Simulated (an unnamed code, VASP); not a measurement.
Al2HCl in VASP and in the unnamed code

File INCAR:

```
ALGO     = Normal         # electronic algorithm
EDIFF    = 1E-7           # SCF threshold, eV
EDIFFG   = -0.04          # ionic threshold
ENCUT    = 1230           # plane-wave cutoff, eV
GGA      = PE             # functional
GGA_COMPAT= F            
IBRION   = 2              # ionic algorithm
ISIF     = 3              # what is computed and relaxed
ISMEAR   = 0              # smearing method
LASPH    = T              # aspherical terms in the spheres
LCHARG   = F              # write CHGCAR
LREAL    = F              # projectors in reciprocal space
LWAVE    = F              # write WAVECAR
NELM     = 120            # most SCF steps
NELMIN   = 4            
NSW      = 90             # ionic steps
PREC     = Accurate       # precision mode
SIGMA    = 0.1            # smearing width, eV
```

KPOINTS

```
k-points
0
Gamma
  6 4 4
```

File POSCAR:

```
Al2HCl
1.0
    2.9182018300      0.0000000000      0.0000000000
    0.0000000000      4.5232128300      0.0000000000
    0.0000000000      0.0000000000      5.0544738300
Al H Cl
4 2 2
Direct
    0.0000000000      0.7500000000      0.7500000000
    0.5000000000      0.7500000000      0.2500000000
    0.0000000000      0.2500000000      0.7500000000
    0.5000000000      0.2500000000      0.2500000000
    0.5000000000      0.5000000000      0.9166666700
    0.0000000000      0.0000000000      0.0833333300
    0.0000000000      0.5000000000      0.4166666700
    0.5000000000      0.0000000000      0.5833333300
```

Input for the unnamed code:

```yaml
crystal:
  lattice:
    - [2.91820183, 0.0, 0.0]
    - [0.0, 4.52321283, 0.0]
    - [0.0, 0.0, 5.05447383]
  atoms:
    - { symbol: Al, position: [0.0, 0.75, 0.75] }
    - { symbol: Al, position: [0.5, 0.75, 0.25] }
    - { symbol: Al, position: [0.0, 0.25, 0.75] }
    - { symbol: Al, position: [0.5, 0.25, 0.25] }
    - { symbol: H, position: [0.5, 0.5, 0.91666667] }
    - { symbol: H, position: [0.0, 0.0, 0.08333333] }
    - { symbol: Cl, position: [0.0, 0.5, 0.41666667] }
    - { symbol: Cl, position: [0.5, 0.0, 0.58333333] }
basis:
  ecutwfc: 420
kpoints:
  mp_grid: { grid: [6, 4, 4] }
hamiltonian:
  xc: pbe
scf:
  occupations: { method: gaussian, width: 0.1 }
  lower_state_search: "off"
output:
  forces: true
  stress: true
  eigenvalues: true
relax:
  adjacent_minimum: "off"
  f_tol: 0.04
  max_steps: 70
  cell: { stress_tol: 0.4 }
```

Alike in both runs: task relaxation of cell and atoms; functional PBE; k mesh 6 × 4 × 4; occupations gaussian, width 0.1 eV; no spin polarisation.

|  | VASP | unnamed code |
| --- | --- | --- |
| version | VASP 6.6.1 | unnamed code |
| potentials or method | VASP PAW PBE potentials, release 64 (Al, H_h, Cl) | scalar-relativistic, plane waves, PAW |
| plane-wave cutoff (eV) | 1230 | 420 |
| valence electrons in the cell | 28 | 28 |

|  | VASP | unnamed code | unnamed code less VASP |
| --- | --- | --- | --- |
| gap on the k mesh at the Fermi level, each at its own relaxed structure (eV) | none | none | - |
| relaxed volume (Å³/atom) | 18.44 | 19.09 | +0.643 |
| relaxed length of the cell vector where the two differ most in proportion (Å) | 8.050 | 8.345 | +0.2958 |

A gap of «none» marks a metal or a gap that the smearing closes.

Noted on VASP's run: the volume moved by over 15 %.

How long it took:

- unnamed code: 205 s of wall time on 1 thread of an Arm Neoverse N1, started by `dft run input.yaml --threads 1 --pin off --max-ram 2048MiB --backend cpu --events-out ev --progress --plain --runs-dir out`.

Each run was timed once on a shared host, so it is rough. The unnamed code's time covers its whole relaxation, of 23 steps. The unnamed code was a development build.
